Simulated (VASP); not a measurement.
Write the native input for VASP 6.6.1 that does the following.

```yaml
Task: relaxation of cell and atoms
Functional: PBE
Potentials_or_basis: VASP PAW PBE potentials, release 64 (Al, W_sv)
Cutoff: 600 eV
k_mesh: 6 × 6 × 8
Occupations: gaussian, width 0.1 eV
Spin: no spin polarisation
Dipole_correction: no
Further_INCAR_settings: ALGO = Fast; EDIFF = 1e-07; IBRION = 2; EDIFFG = -0.001; NSW = 80; ISIF = 3
```

The structure of Al6W lies in POSCAR:

```
Al6W
1.0
    5.6221667466      0.0000000000      0.0000000000
    0.0000000000      5.6221667466      0.0000000000
    0.0000000000      0.0000000000      3.7551476254
Al W
6 1
Direct
    0.7576743037      0.7576743037      0.0000000000
    0.2423256963      0.2423256963      0.0000000000
    0.2423256963      0.7576743037      0.0000000000
    0.7576743037      0.2423256963      0.0000000000
    0.5000000000      0.0000000000      0.5000000000
    0.0000000000      0.5000000000      0.5000000000
    0.5000000000      0.5000000000      0.5000000000
```

One way to write it, as run:

INCAR

```
SYSTEM = Al6W
ALGO = Fast
EDIFF = 1E-7
EDIFFG = -0.001
ENCUT = 600
GGA = PE
IBRION = 2
ISIF = 3
ISMEAR = 0
LASPH = .TRUE.
LCHARG = .FALSE.
LREAL = .FALSE.
LWAVE = .FALSE.
NELM = 60
NSW = 80
PREC = Accurate
SIGMA = 0.1
```

KPOINTS

```
k-points
0
G
  6 6 8
  0 0 0
```

Potentials or basis: VASP PAW PBE potentials, release 64 (Al, W_sv).

Launch:

```bash
$ cat potpaw_PBE.64/Al/POTCAR potpaw_PBE.64/W_sv/POTCAR > POTCAR
$ mpirun -np 1 vasp_std > vasp.out
```

It gave:

```json
{
 "Relaxed volume": "16.96 Å³/atom",
 "Relaxed cell": "a = 5.621 Å, b = 5.621 Å, c = 3.757 Å, α = 90.00°, β = 90.00°, γ = 90.00°",
 "Space group after relaxing (to 0.1 Å)": "P4/mmm (No. 123)",
 "Energy gained by relaxing": "0.0 meV/atom",
 "Ionic steps": "7",
 "Pressure after relaxing": "0.0 GPa",
 "Band gap on the k mesh": "zero (bands 16 and 17 overlap by 1.81 eV)"
}
```

Caveat: spin-orbit coupling is left out, which moves the levels of the heavy elements.

Run time: 3.5 min on 1 thread of Intel(R) Xeon(R) 6975P-C (Granite Rapids), with other jobs on the host, peak memory 0.36 GiB.
